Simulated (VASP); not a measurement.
Input of a VASP 6.6.1 run:

Contents of INCAR:

```
SYSTEM = AlN
PREC = Accurate ; ENCUT = 600
EDIFF = 1E-6 ; ISMEAR = 0
SIGMA = 0.05 ; LREAL = .False.
LASPH = .True. ; NELM = 120
ALGO = Normal ; ISIF = 2
LWAVE = .False. ; LCHARG = .False.
GGA = RE ; NBANDS = 16
GGA_COMPAT = .False.
```

File KPOINTS:

```
Automatic mesh
0
Gamma
  8 8 6
  0 0 0
```

File POSCAR:

```
AlN
1.0
    3.1107606290      0.0000000000      0.0000000000
   -1.5553803145      2.6939977298      0.0000000000
    0.0000000000      0.0000000000      4.9787706144
Al N
2 2
Direct
    0.3333333333      0.6666666667      0.0015708995
    0.6666666667      0.3333333333      0.5015708995
    0.3333333333      0.6666666667      0.3834291005
    0.6666666667      0.3333333333      0.8834291005
```

Potentials or basis: VASP PAW PBE potentials, release 64 (Al, N).

Run with:

```sh
$ cat potpaw_PBE.64/Al/POTCAR potpaw_PBE.64/N/POTCAR > POTCAR
$ mpirun -np 1 vasp_std > vasp.out
```

Q: Estimate the pressure.

A: 6.2 GPa.

Q: Predict the band gap on the k mesh.

A: 4.25 eV.

Q: Predict the largest force.

A: 0.012 eV/Å.

Forces on the atoms (eV/Å):
```
Al   0.000  0.000 -0.012
Al   0.000  0.000 -0.012
N    0.000  0.000  0.012
N    0.000  0.000  0.012
```

Caveat: the cell stands under pressure; the PAW data sets were made with another functional, which shifts forces and pressure a little. A k mesh can miss the band edges.

The revPBE single point behind this (4 atoms in its input) needed 52 s of wall time on one MPI rank of Intel Xeon 8259CL. The host was shared with other jobs, which can slow a run.
